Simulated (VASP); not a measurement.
# CdS (F-43m) in VASP: G0W0 quasiparticle levels with PBE

Aim: the G0W0 quasiparticle levels of CdS with PBE.

Everything below comes from runs of VASP 6.6.1. Logs are shortened: lines on timing, memory, paths and dates and some standing lists are left out, and cuts for length are marked.

### Step 1. The cell of the first run

Symmetry: F-43m, No. 216, cubic system. Conventional cell: a = 5.878 Å, b = 5.878 Å, c = 5.878 Å, α = 90.00°, β = 90.00°, γ = 90.00°. Within 3.4 Å of Cd (site symmetry -43m) lie 4 S at 2.55 Å. S (site symmetry -43m) has 4 Cd at 2.55 Å within 3.4 Å.

### Step 2. G0W0 quasiparticle levels, PBE

POSCAR

```
CdS
1.0
    0.0000000000      2.9392148416      2.9392148416
    2.9392148416      0.0000000000      2.9392148416
    2.9392148416      2.9392148416      0.0000000000
Cd S
1 1
Direct
    0.0000000000      0.0000000000      0.0000000000
    0.2500000000      0.2500000000      0.2500000000
```

INCAR.step1

```
SYSTEM = CdS
PREC = Accurate
ENCUT = 500
EDIFF = 1E-8
ISMEAR = 0
SIGMA = 0.01
LREAL = .FALSE.
LASPH = .TRUE.
NELM = 100
ALGO = Normal
LWAVE = .TRUE.
LCHARG = .FALSE.
GGA = PE
```

INCAR.step2

```
SYSTEM = CdS
PREC = Accurate
ENCUT = 500
EDIFF = 1E-8
ISMEAR = 0
SIGMA = 0.01
LREAL = .FALSE.
LASPH = .TRUE.
NELM = 1
ALGO = Exact
LWAVE = .TRUE.
LCHARG = .FALSE.
GGA = PE
NBANDS = 220
LOPTICS = .TRUE.
ISTART = 1
```

INCAR.step3

```
SYSTEM = CdS
PREC = Accurate
ENCUT = 500
EDIFF = 1E-8
ISMEAR = 0
SIGMA = 0.01
LREAL = .FALSE.
LASPH = .TRUE.
ALGO = EVGW0
LWAVE = .FALSE.
LCHARG = .FALSE.
GGA = PE
NELMGW = 1
NBANDS = 220
ENCUTGW = 150.0
NOMEGA = 96
PRECFOCK = Fast
ISTART = 1
NBANDSGW = 17
OMEGAMAX = 20
```

KPOINTS

```
Automatic mesh
0
G
  4 4 4
  0 0 0
```

Potentials or basis: VASP PAW PBE potentials, release 64 (Cd_GW, S_GW).

Command:

```sh
cat potpaw_PBE.64/Cd_GW/POTCAR potpaw_PBE.64/S_GW/POTCAR > POTCAR
cp INCAR.step1 INCAR
mpirun -np 1 vasp_std > vasp.out
cp INCAR.step2 INCAR
mpirun -np 1 vasp_std > vasp.out
cp INCAR.step3 INCAR
mpirun -np 1 vasp_std > vasp.out
```

OUTCAR:

```text
SYSTEM = CdS
   PREC = Accurate
   ENCUT = 500
   EDIFF = 1E-8
   ISMEAR = 0
   LREAL = .FALSE.
   LASPH = .TRUE.
   GGA = PE
   NELMGW = 1
   ENCUTGW = 150.0
   PRECFOCK = Fast
   ISTART = 1

 ion  position               nearest neighbor table
   1  0.000  0.000  0.000-   2 2.55   2 2.55   2 2.55   2 2.55
   2  0.250  0.250  0.250-   1 2.55   1 2.55   1 2.55   1 2.55

  LATTYP: Found a face centered cubic cell.
 ALAT       =     5.8784296832

  Lattice vectors:

 A1 = (   0.0000000000,   2.9392148416,   2.9392148416)
 A2 = (   2.9392148416,   0.0000000000,   2.9392148416)
 A3 = (   2.9392148416,   2.9392148416,   0.0000000000)

Analysis of symmetry for initial positions (statically):
=====================================================================
 Subroutine PRICEL returns:
 Original cell was already a primitive cell.

 Routine SETGRP: Setting up the symmetry group for a
 face centered cubic supercell.

 Subroutine GETGRP returns: Found 24 space group operations
 (whereof 24 operations were pure point group operations)
 out of a pool of 48 trial point group operations.

The static configuration has the point symmetry T_d .

Analysis of symmetry for dynamics (positions and initial velocities):
=====================================================================
 Subroutine PRICEL returns:
 Original cell was already a primitive cell.

 Routine SETGRP: Setting up the symmetry group for a
 face centered cubic supercell.

 Subroutine GETGRP returns: Found 24 space group operations
 (whereof 24 operations were pure point group operations)
 out of a pool of 48 trial point group operations.

The dynamic configuration has the point symmetry T_d .

 Subroutine INISYM returns: Found 24 space group operations
 (whereof 24 operations are pure point group operations),
 and found     1 'primitive' translations

----------------------------------------------------------------------------------------

                                     Primitive cell

  volume of cell :      50.7837

  direct lattice vectors                    reciprocal lattice vectors
     0.000000000  2.939214842  2.939214842    -0.170113458  0.170113458  0.170113458
     2.939214842  0.000000000  2.939214842     0.170113458 -0.170113458  0.170113458
     2.939214842  2.939214842  0.000000000     0.170113458  0.170113458 -0.170113458

  length of vectors
     4.156677492  4.156677492  4.156677492     0.294645152  0.294645152  0.294645152

  position of ions in fractional coordinates (direct lattice)
     0.000000000  0.000000000  0.000000000
     0.250000000  0.250000000  0.250000000

  ion indices of the primitive-cell ions
   primitive index   ion index
                 1           1
                 2           2

----------------------------------------------------------------------------------------

 KPOINTS: Automatic mesh

Automatic generation of k-mesh.
 Grid dimensions read from file:
 generate k-points for:    4    4    4

 Generating k-lattice:

  Cartesian coordinates                     Fractional coordinates (reciprocal lattice)
    -0.042528364  0.042528364  0.042528364     0.250000000  0.000000000  0.000000000
     0.042528364 -0.042528364  0.042528364     0.000000000  0.250000000  0.000000000
     0.042528364  0.042528364 -0.042528364     0.000000000  0.000000000  0.250000000

  Length of vectors
     0.073661288  0.073661288  0.073661288

  Shift w.r.t. Gamma in fractional coordinates (k-lattice)
     0.000000000  0.000000000  0.000000000

 Subroutine IBZKPT returns following result:
 ===========================================

 Found      8 irreducible k-points:

 Following reciprocal coordinates:
            Coordinates               Weight
  0.000000  0.000000  0.000000      1.000000
  0.250000  0.000000  0.000000      8.000000
  0.500000  0.000000  0.000000      4.000000
  0.250000  0.250000  0.000000      6.000000
  0.500000  0.250000  0.000000     24.000000
 -0.250000  0.250000  0.000000     12.000000
  0.500000  0.500000  0.000000      3.000000
 -0.250000  0.500000  0.250000      6.000000
   k-points           NKPTS =      8   k-points in BZ     NKDIM =     64   number of bands    NBANDS=    220
   number of dos      NEDOS =    301   number of ions     NIONS =      2
   total plane-waves  NPLWV =  27000
   dimension x,y,z NGX =    30 NGY =   30 NGZ =   30
   dimension x,y,z NGXF=    60 NGYF=   60 NGZF=   60
   ions per type =               1   1
   NGX,Y,Z   is equivalent  to a cutoff of  12.00, 12.00, 12.00 a.u.
   NGXF,Y,Z  is equivalent  to a cutoff of  24.00, 24.00, 24.00 a.u.
 SYSTEM =  CdS
   PREC   = accura    normal or accurate (medium, high low for compatibility)
   ISTART =      1    job   : 0-new  1-cont  2-samecut
   ICHARG =      0    charge: 1-file 2-atom 10-const
   ISPIN  =      1    spin polarized calculation?
   LNONCOLLINEAR =      F non collinear calculations
   LSORBIT =      F    spin-orbit coupling
   LASPH  =      T    aspherical Exc in radial PAW
   ENCUT  =  500.0 eV  36.75 Ry    6.06 a.u.   7.58  7.58  7.58*2*pi/ulx,y,z
   NELM   =     60;   NELMIN=  2; NELMDL=  0     # of ELM steps
   EDIFF  = 0.1E-07   stopping-criterion for ELM
   LREAL  =      F    real-space projection
   EDIFFG = 0.1E-06   stopping-criterion for IOM
   NSW    =      0    number of steps for IOM
   IBRION =     -1    ionic relax: 0-MD 1-quasi-New 2-CG
   NFREE  =      0    steps in history (QN), initial steepest desc. (CG)
   ISIF   =      0    stress and relaxation
   ISYM   =      3    0-nonsym 1-usesym 2-fastsym
   POTIM  = 0.5000    time-step for ionic-motion
   TEBEG  =    0.0;   TEEND  =   0.0 temperature during run
   PSTRESS=    0.0 pullay stress
   NELECT =      18.0000    total number of electrons
   NUPDOWN=      -1.0000    fix difference up-down
   EMIN   =  10.00;   EMAX   =-10.00  energy-range for DOS
   EFERMI =   0.00;   METHOD = LEGACY
   ISMEAR =     0;   SIGMA  =   0.01  broadening in eV -4-tet -1-fermi 0-gaus
   EFERMI_NEDOS =   21; number of points for ismear=-14 and -15
   IALGO  =     38    algorithm
   IMIX   =      4    mixing-type and parameters
     AMIX     =   0.40;   BMIX     =  1.00
     AMIX_MAG =   1.60;   BMIX_MAG =  1.00
  volume/ion in A,a.u.               =      25.39       171.35
  Fermi-wavevector in a.u.,A,eV,Ry     =   1.158575  2.189390 18.263062  1.342297
  Thomas-Fermi vector in A             =   2.295176
   LORBIT       =      0    0 simple, 1 ext, 2 COOP (PROOUT), +10 PAW based schemes
   GGA     = PE    functional components
   LHFCALC =     T    Hartree Fock is set to
   PRECFOCK=fast      Normal, Fast or Accurate (Low or Medium for compatibility)
   ENCUT4O =  -1.0   cutoff for four orbital integrals eV
   NKREDX  =     1    reduce k-point grid by
   NKREDY  =     1    reduce k-point grid by
   NKREDZ  =     1    reduce k-point grid by
   AEXX    =    1.0000 exact exchange contribution
   HFSCREEN=    0.0000 screening length (either q_TF or 0.3 A-1)
   HFSCREENC=   0.0000 screening length for correlation (either q_TF or 0.3 A-1)
   ENCUTFOCK=  -1.0 apply spherical cutoff to Coloumb kernel
   IVDW    =     0    specifies the selected vdW correction
   LEPSILON=     F    determine dielectric tensor
   LRPA    =     F    only Hartree local field effects (RPA)
   LRPAFORCE           =     F    calculate RPA forces
   ENCUTGW             = 150.0    cutoff for response function in eV
   ENCUTGWSOFT         = 120.0    soft cutoff for Coulomb kernel in GW response function in eV
   ENCUTLF             =  -1.0    cutoff for local field effects
   NELMGW              =     1    number of iterations in solving QP/BSE equation
   NELMHF              =     1    number of iterations in the inner HF iteration
   NKREDLFX            =     1    NKREDLFY  =   1   NKREDLFZ  =   1
 non-spin polarized calculation
 Gauss-broadening in eV      SIGMA  =   0.01
  energy-cutoff  :      500.00
  volume of cell :       50.78
 maximum number of plane-waves:      1308
  NGX = 18; NGY = 18; NGZ = 18
   NGX = 15   NGY = 15   NGZ = 15
 maximum number of plane-waves:       222
 NGX is ok and might be reduce to    18

 QP shifts <psi_nk| G(iteration)W_0 |psi_nk>: iteration 1
 for sc-GW calculations column KS-energies equals QP-energies in previous step
 and V_xc(KS)=  KS-energies - (<T + V_ion + V_H > + <T+V_H+V_ion>^1  + <V_x>^1)

 k-point   1 :       0.0000    0.0000    0.0000
  band No.  KS-energies  QP-energies   sigma(KS)   V_xc(KS)     V^pw_x(r,r')   Z            occupation Imag(sigma)

      1      -9.7791     -10.1839     -13.6771     -12.9949     -20.8866       0.5934       2.0000       0.9872
      2      -5.2186      -7.0402     -17.8210     -15.1752     -22.9271       0.6885       2.0000       0.1520
      3      -5.2186      -7.0402     -17.8210     -15.1752     -22.9271       0.6885       2.0000       0.1520
      4      -5.2186      -7.0402     -17.8210     -15.1752     -22.9271       0.6885       2.0000       0.1520
      5      -4.7723      -6.7322     -18.2926     -15.4968     -23.2438       0.7010       2.0000       0.0930
      6      -4.7723      -6.7322     -18.2926     -15.4968     -23.2438       0.7010       2.0000       0.0930
[... 9 lines left out ...]
     16      13.7878      14.1526     -10.1192     -10.6201      -4.8788       0.7283       0.0000      -0.2582
     17      15.6508      15.4831      -7.3813      -7.1538      -2.0864       0.7373       0.0000      -0.4408

 k-point   2 :       0.2500    0.0000    0.0000
  band No.  KS-energies  QP-energies   sigma(KS)   V_xc(KS)     V^pw_x(r,r')   Z            occupation Imag(sigma)

      1      -9.5759     -10.0206     -13.9767     -13.2568     -21.0998       0.6177       2.0000       0.9823
      2      -5.1519      -6.9838     -17.8934     -15.2342     -22.9878       0.6889       2.0000       0.1480
      3      -5.1519      -6.9838     -17.8934     -15.2342     -22.9878       0.6889       2.0000       0.1480
      4      -4.9794      -6.7769     -17.6253     -15.0288     -22.6565       0.6923       2.0000       0.1613
      5      -4.7682      -6.7319     -18.2922     -15.4983     -23.2495       0.7029       2.0000       0.0946
      6      -4.7682      -6.7319     -18.2922     -15.4983     -23.2495       0.7029       2.0000       0.0946
[... 9 lines left out ...]
     16      13.6767      13.4667      -7.2115      -6.9299      -2.0874       0.7460       0.0000      -0.3150
     17      17.2625      17.2835      -8.4294      -8.4573      -2.6212       0.7537       0.0000      -0.6149

 k-point   3 :       0.5000    0.0000    0.0000
  band No.  KS-energies  QP-energies   sigma(KS)   V_xc(KS)     V^pw_x(r,r')   Z            occupation Imag(sigma)
[... 85 lines left out ...]
      1      -9.2474      -9.7671     -14.5399     -13.7434     -21.5327       0.6525       2.0000       0.9452
      2      -5.0131      -6.8879     -17.6815     -14.9894     -22.6348       0.6964       2.0000       0.1320
      3      -4.8929      -6.7868     -18.2417     -15.5244     -23.3081       0.6970       2.0000       0.1336
      4      -4.8929      -6.7868     -18.2417     -15.5244     -23.3081       0.6970       2.0000       0.1336
      5      -4.6913      -6.6665     -18.3922     -15.5882     -23.3577       0.7044       2.0000       0.0918
      6      -4.3473      -6.1473     -17.9265     -15.3583     -22.8848       0.7009       2.0000       0.1396
[... 9 lines left out ...]
     16      15.6272      15.9939     -10.3830     -10.8826      -4.6791       0.7339       0.0000      -0.4426
     17      15.6272      15.9939     -10.3830     -10.8826      -4.6791       0.7339       0.0000      -0.4426

 k-point   8 :      -0.2500    0.5000    0.2500
  band No.  KS-energies  QP-energies   sigma(KS)   V_xc(KS)     V^pw_x(r,r')   Z            occupation Imag(sigma)

      1      -9.2489      -9.7589     -14.5303     -13.7428     -21.5350       0.6477       2.0000       0.9400
      2      -4.9986      -6.8628     -17.9040     -15.2209     -22.9302       0.6948       2.0000       0.1392
      3      -4.9838      -6.8796     -18.1240     -15.4035     -23.1894       0.6969       2.0000       0.1337
      4      -4.8084      -6.7578     -18.2845     -15.5074     -23.2796       0.7020       2.0000       0.1093
      5      -4.7640      -6.7141     -18.2365     -15.4577     -23.1981       0.7018       2.0000       0.1000
      6      -4.1768      -5.9867     -18.2441     -15.6628     -23.2110       0.7012       2.0000       0.1331
[... 9 lines left out ...]
     16      15.4700      15.9343     -10.9852     -11.6222      -5.1018       0.7288       0.0000      -0.4876
     17      15.6185      16.0223     -10.1052     -10.6577      -4.2570       0.7308       0.0000      -0.4564
```

It took 3.6 min on 1 thread of Intel Xeon 6975P-C (Granite Rapids), shared host; peak memory 0.64 GiB.

Results:

* Quasiparticle gap: 1.85 eV
* Least direct quasiparticle gap: 1.85 eV
* Band gap of the starting levels on the mesh: 1.08 eV
* Least direct gap of the starting levels on the mesh: 1.08 eV

Caveat: the k points lie up to 0.46 Å⁻¹ apart; bands, screening cutoff and mesh are small and nothing is extrapolated, so the quasiparticle values aren't converged; the structure was generated, so it needn't be the stable form of CdS.
